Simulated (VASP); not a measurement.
A run of VASP 6.6.1:

The input INCAR:

```
PREC = Accurate ; ENCUT = 520
EDIFF = 1E-7 ; ISMEAR = 0
SIGMA = 0.1 ; LREAL = F
LASPH = T ; NELM = 80
ALGO = Normal ; ISIF = 2
LWAVE = F ; LCHARG = F
GGA = PE ; NBANDS = 9
```

KPOINTS

```
Automatic mesh
0
Gamma
  8 8 8
```

Contents of POSCAR:

```
LiH
1.0
    0.0000000000      2.1099375800      2.1099375800
    2.1099375800      0.0000000000      2.1099375800
    2.1099375800      2.1099375800      0.0000000000
Li H
1 1
Direct
    0.2500000000      0.2500000000      0.2500000000
    0.5000000000      0.5000000000      0.5000000000
```

Potentials or basis: VASP PAW PBE potentials, release 64 (Li_sv, H).

Command:

```bash
$ cat potpaw_PBE.64/Li_sv/POTCAR potpaw_PBE.64/H/POTCAR > POTCAR
$ mpirun -np 1 vasp_std > vasp.out
```

Hardware: 1 thread of Intel(R) Xeon(R) Platinum 8375C CPU @ 2.90GHz (Ice Lake), with other jobs on the host.

Task: How long does it take, and how much memory?

Result: It took 4.5 s on 1 thread of Intel(R) Xeon(R) Platinum 8375C CPU @ 2.90GHz (Ice Lake), with other jobs on the host, peak memory 0.13 GiB. Counts: scf iterations 12, k points 29.
